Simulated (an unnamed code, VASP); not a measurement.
## One calculation of AlGaN2, two programs

Contents of POSCAR:

```
AlGaN2
1.0
    3.2036945897      0.0000000000      0.0000000000
    0.0000000000      3.2036945897      0.0000000000
    0.0000000000      0.0000000000      4.4238379400
Al Ga N
1 1 2
Direct
    0.5000000000      0.5000000000      0.5000000000
    0.0000000000      0.0000000000      0.0000000000
    0.5000000000      0.0000000000      0.7382648100
    0.0000000000      0.5000000000      0.2617351900
```

Contents of INCAR.step1:

```
PREC = Accurate
ENCUT = 1460
ISMEAR = 0
SIGMA = 0.05
LREAL = False
LASPH = True
NELM = 120
NBANDS = 21
GGA = PE
ALGO = Normal
EDIFF = 1E-5
LWAVE = True
LCHARG = False
GGA_COMPAT = False
```

The input INCAR.step2:

```
PREC = Accurate
ENCUT = 1460
EDIFF = 1E-6
ISMEAR = 0
SIGMA = 0.05
LREAL = False
LASPH = True
NELM = 120
ALGO = Normal
ISIF = 2
LWAVE = False
LCHARG = False
METAGGA = R2SCAN
LMIXTAU = True
NBANDS = 21
ISTART = 1
GGA_COMPAT = False
```

KPOINTS

```
regular mesh
0
Gamma
  8 8 6
```

Input for the unnamed code:

```yaml
crystal:
  lattice:
    - [3.2036945897, 0.0, 0.0]
    - [0.0, 3.2036945897, 0.0]
    - [0.0, 0.0, 4.42383794]
  atoms:
    - { symbol: Al, position: [0.5, 0.5, 0.5] }
    - { symbol: Ga, position: [0.0, 0.0, 0.0] }
    - { symbol: "N", position: [0.5, 0.0, 0.73826481] }
    - { symbol: "N", position: [0.0, 0.5, 0.26173519] }
basis:
  ecutwfc: 500
kpoints:
  mp_grid: { grid: [8, 8, 6] }
hamiltonian:
  xc: r2scan
scf:
  occupations: { method: gaussian, width: 0.05 }
output:
  forces: true
  stress: true
  eigenvalues: true
```

Change from the starting cell: strain +0.0200 x Voigt [1, 1, 0, 0, 0, 0], atoms carried along.

Alike in both runs: task single point; functional r2SCAN; k mesh 8 × 8 × 6; occupations gaussian, width 0.05 eV; no spin polarisation.

```csv
,VASP,unnamed code
version,VASP 6.6.1,unnamed code
potentials or method,"VASP PAW PBE potentials, release 64 (Al, Ga_d, N_h)","scalar-relativistic, plane waves, PAW"
plane-wave cutoff (eV),1460,500
valence electrons in the cell,26,26
```

|  | VASP | unnamed code | unnamed code less VASP |
| --- | --- | --- | --- |
| gap on the k mesh at the Fermi level (eV) | 3.08 | 3.07 | -0.008 |
| least direct gap on the mesh (eV) | 3.08 | 3.07 | -0.008 |
| pressure (GPa) | -7.6 | -7.8 | -0.18 |
| traceless stress, the component that is largest in VASP (GPa) | 1.86 | 1.83 | -0.025 |
| rms of the force components (eV/Å) | 0.011 | 0.023 | +0.0121 |

VASP's potentials were made for PBE, not for r2SCAN. Atom by atom the forces differ by 0.034 eV/Å (rms over components).

Cost of the runs:

|  | unnamed code | VASP |
| --- | --- | --- |
| wall time | 12 s | not given |
| run on | 1 thread | 1 core |
| processor | Intel Xeon Platinum 8259CL (Skylake/Cascade Lake) | Intel Xeon Platinum 8559C (Emerald Rapids) |
| launch command | `dft run input.yaml --threads 1 --pin off --max-ram 2560MiB --backend cpu --events-out ev --progress --plain --runs-dir out` | `mpirun -np 1 vasp_std > vasp.out` |

Each run was timed once on a host shared with other jobs, which can slow it. A run may also have computed things that aren't shown. The unnamed code was a development build.
